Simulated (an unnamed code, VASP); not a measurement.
ZnCd3Te4: VASP beside the unnamed code

```xyz
8
Lattice="4.5959 0.0000 0.0000 0.0000 4.5959 0.0000 0.0000 0.0000 13.0605" Properties=species:S:1:pos:R:3 pbc="T T T"
Zn    0.0000    0.0000    0.0000
Cd    2.2979    2.2979    9.9123
Cd    0.0000    0.0000    6.5302
Cd    2.2979    2.2979    3.1482
Te    2.2979    0.0000    8.2215
Te    0.0000    2.2979    4.8390
Te    2.2979    0.0000    1.4496
Te    0.0000    2.2979   11.6109
```

Alike in both runs: functional PBE; k mesh 6 × 6 × 2; occupations gaussian, width 0.02 eV; no spin polarisation.

The unnamed code relaxed the structure, and its values are those at the end. VASP's run is a single point on that final structure, the one shown.

```csv
,VASP,unnamed code
version,VASP 6.6.1,unnamed code
potentials or method,"VASP PAW PBE potentials, release 64 (Zn, Cd, Te), cutoff 520 eV","scalar-relativistic, plane waves, PAW"
valence electrons in the cell,72,136
```

The unnamed code gave:

```
gap on the k mesh at the Fermi level (eV) : 0.64
least direct gap on the mesh (eV)         : 0.64
pressure (GPa)                            : 0.0
rms of the force components (eV/Å)        : 0.002
```

What did VASP give for the same quantities?

gap on the k mesh at the Fermi level (eV): 0.64; least direct gap on the mesh (eV): 0.64; pressure (GPa): 0.1; rms of the force components (eV/Å): 0.004.

VASP's potentials hold 72 valence electrons a cell and the unnamed code's 136, so a difference there can come from the potentials and not from the codes.

Neither program's run includes spin-orbit coupling.

Run times:

- unnamed code: 174 s of wall time on 1 thread of an Intel Xeon at 2.7 GHz, started by `dft run input.yaml --threads 1 --pin off --max-ram 2560MiB --backend cpu --events-out ev --progress --plain --runs-dir out`.

Each time is that of a single run on a host shared with other jobs, which can slow it. The unnamed code's time covers its whole relaxation, of 4 steps. The unnamed code was a development build. These times show the scale of the cost.
